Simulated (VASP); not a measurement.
Wanted: the native input for a VASP 6.6.1 run.

```
Task                   : single point
Functional             : PBEsol
Potentials or basis    : VASP PAW PBE potentials, release 64 (Hf_pv, N)
Cutoff                 : 520 eV
k mesh                 : 12 × 12 × 12
Occupations            : gaussian, width 0.1 eV
Spin                   : no spin polarisation
Dipole correction      : no
Further INCAR settings : ALGO = Normal; EDIFF = 1e-06; NBANDS = 28
```

The structure of Hf3N2 lies in POSCAR:

```
Hf3N2
1.0
    1.5966580903      0.9218309783      7.7077119107
   -1.5966580903      0.9218309783      7.7077119107
    0.0000000000     -1.8436619565      7.7077119107
Hf N
3 2
Direct
    0.7789773082      0.7789773082      0.7789773082
    0.2210226918      0.2210226918      0.2210226918
    0.0000000000      0.0000000000      0.0000000000
    0.6111283921      0.6111283921      0.6111283921
    0.3888716079      0.3888716079      0.3888716079
```

One way to write it, as run:

INCAR

```
PREC     = Accurate       # precision mode
ENCUT    = 520            # plane-wave cutoff, eV
EDIFF    = 1E-6           # SCF threshold, eV
ISMEAR   = 0              # smearing method
SIGMA    = 0.1            # smearing width, eV
LREAL    = F              # projectors in reciprocal space
LASPH    = T              # aspherical terms in the spheres
NELM     = 60             # most SCF steps
ALGO     = Normal         # electronic algorithm
ISIF     = 2              # what is computed and relaxed
LWAVE    = F              # write WAVECAR
LCHARG   = F              # write CHGCAR
GGA      = PS             # functional
NBANDS   = 28             # bands
```

KPOINTS

```
Automatic mesh
0
Gamma
  12 12 12
```

Potentials or basis: VASP PAW PBE potentials, release 64 (Hf_pv, N).

Command:

```bash
$ cat potpaw_PBE.64/Hf_pv/POTCAR potpaw_PBE.64/N/POTCAR > POTCAR
$ mpirun -np 1 vasp_std > vasp.out
```

Results of the run:

The pressure is -1.4 GPa and the largest force is 0.075 eV/Å. The band gap on the k mesh is zero (bands 20 and 21 overlap by 1.02 eV).

Caveat: the PAW data sets were made with another functional, which shifts forces and pressure a little; spin-orbit coupling is left out, which moves the levels of the heavy elements.

Run time: 29 min on 1 thread of AMD EPYC 7R32 (Zen 2), on a shared host, peak memory 0.63 GiB.
